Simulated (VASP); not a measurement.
A run of VASP 6.6.1:

File INCAR:

```
SYSTEM = SrIrO3
PREC = Accurate ; ENCUT = 600
EDIFF = 1E-6 ; ISMEAR = -1
SIGMA = 0.05 ; LREAL = .False.
LASPH = .True. ; NELM = 120
ALGO = Normal ; ISIF = 2
LWAVE = .False. ; LCHARG = .True.
LELF = .True. ; LVHAR = .True.
NBANDS = 26 ; GGA_COMPAT = .False.
```

File KPOINTS:

```
Automatic mesh
0
Gamma
  6 6 6
  0 0 0
```

POSCAR

```
SrIrO3
1.0
    3.9980480000      0.0000000000      0.0000000000
    0.0000000000      3.9980480000      0.0000000000
    0.0000000000      0.0000000000      3.9980480000
Sr Ir O
1 1 3
Direct
    0.0000000000      0.0000000000      0.0000000000
    0.5000000000      0.5000000000      0.5000000000
    0.5000000000      0.5000000000      0.0000000000
    0.5000000000      0.0000000000      0.5000000000
    0.0000000000      0.5250122060      0.5000000000
```

Potentials or basis: VASP PAW LDA potentials, release 64 (Sr_sv, Ir, O).

The run is started by

```sh
$ cat potpaw_LDA.64/Sr_sv/POTCAR potpaw_LDA.64/Ir/POTCAR potpaw_LDA.64/O/POTCAR > POTCAR
$ mpirun -np 1 vasp_std > vasp.out
```

Hardware: 1 thread of Intel(R) Xeon(R) Platinum 8488C (Sapphire Rapids), on a shared host.

How long does it take, and how much memory?

Run time: 56 s on 1 thread of Intel(R) Xeon(R) Platinum 8488C (Sapphire Rapids), with other jobs on the host, peak memory 0.26 GiB. Counts: scf iterations 15, k points 64.
